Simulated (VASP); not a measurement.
Input of a VASP 6.6.1 run:

Contents of INCAR:

```
PREC = Accurate ; ENCUT = 660
EDIFF = 1E-8 ; ISMEAR = 0
SIGMA = 0.01 ; LREAL = F
LASPH = T ; NELM = 120
ALGO = Normal ; ISIF = 3
LWAVE = F ; LCHARG = F
METAGGA = R2SCAN ; LMIXTAU = T
NBANDS = 11 ; IBRION = 6
NFREE = 2 ; POTIM = 0.015
NSW = 1 ; GGA_COMPAT = F
```

KPOINTS

```
regular mesh
0
Gamma
  8 8 8
```

The input POSCAR:

```
MgSe
1.0
    0.0000000000      2.6301594862      2.6301594862
    2.6301594862      0.0000000000      2.6301594862
    2.6301594862      2.6301594862      0.0000000000
Mg Se
1 1
Direct
    0.0000000000      0.0000000000      0.0000000000
    0.5000000000      0.5000000000      0.5000000000
```

Potentials or basis: VASP PAW PBE potentials, release 64 (Mg, Se).

Command:

```console
$ cat potpaw_PBE.64/Mg/POTCAR potpaw_PBE.64/Se/POTCAR > POTCAR
$ mpirun -np 1 vasp_std > vasp.out
```

Question: Predict the elastic constants C11, C12, C44.

Answer: 210, 52, 56 GPa.

Question: Estimate the Voigt bulk modulus.

Answer: 105 GPa.

Question: What does it give for the highest phonon frequency at Γ, LO-TO splitting left out?

Answer: 251 cm⁻¹.

Clamped-ion elastic tensor (GPa):
```
210  52  52   0   0   0
 52 210  52   0   0   0
 52  52 210   0   0   0
  0   0   0  56   0   0
  0   0   0   0  56   0
  0   0   0   0   0  56
```

On the elastic constants: the cell is under a pressure of 9.7 GPa, the mean of the first three numbers on OUTCAR's first "in kB" line. By convention, VASP's IBRION = 6 tables give the curvature of the energy in logarithmic strain, while the moduli and stability follow from the slopes of stress against strain. In a stressed cell the two differ by the pressure in the nine constants of the upper-left block (C11, C12, …, C33). So 9.7 GPa was added to those nine, and the others, such as C44, are unchanged. That makes C11 210 GPa in place of 200, and the Voigt bulk modulus 105 GPa in place of 95.

Caveat: the cell is under stress, which shifts elastic constants; the PAW data sets were made with another functional, which shifts forces and pressure a little.

The r2SCAN elastic-constant run behind this (2 atoms in its input) took 18 min of wall time on one MPI rank of Intel Xeon 6975P-C (Granite Rapids). The host was shared, so the time is rough.
